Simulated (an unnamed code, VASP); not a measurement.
## Two plane-wave programs on NaCl

```xyz
2
Lattice="0.0000 2.8019 2.8019 2.8019 0.0000 2.8019 2.8019 2.8019 0.0000" Properties=species:S:1:pos:R:3 pbc="T T T"
Na    0.0000    0.0000    0.0000
Cl    2.8019    2.8019    2.8019
```

Alike in both runs: task single point; functional RPBE; k mesh 8 × 8 × 8; occupations gaussian, width 0.02 eV; no spin polarisation.

|  | VASP | unnamed code |
| --- | --- | --- |
| version | VASP 6.6.1 | unnamed code |
| potentials or method | VASP PAW PBE potentials, release 64 (Na_pv, Cl) | scalar-relativistic, plane waves, PAW |
| plane-wave cutoff (eV) | 500 | 420 |
| valence electrons in the cell | 14 | 16 |

The unnamed code gave:

```
gap on the k mesh at the Fermi level (eV) : 5.51
pressure (GPa)                            : 3.3
```

What did VASP give for the same quantities?

gap on the k mesh at the Fermi level (eV): 5.51; pressure (GPa): 3.2.

VASP's potentials were made for PBE, not for RPBE. VASP's potentials hold 14 valence electrons a cell and the unnamed code's 16, so a difference there can come from the potentials and not from the codes.

How long it took:

|  | VASP | unnamed code |
| --- | --- | --- |
| wall time | not given | 1.4 s |
| run on | 1 core | 1 thread |
| processor | Intel Xeon Platinum 8375C (Ice Lake) | not recorded |
| launch command | `mpirun -np 1 vasp_std > vasp.out` | `dft run input.yaml --threads 1 --pin off --max-ram 1331MiB --backend cpu --events-out ev --progress --plain --runs-dir out` |

Each run was timed once on a host shared with other jobs, which can slow it. A run may also have computed things that aren't shown. The unnamed code was a development build.
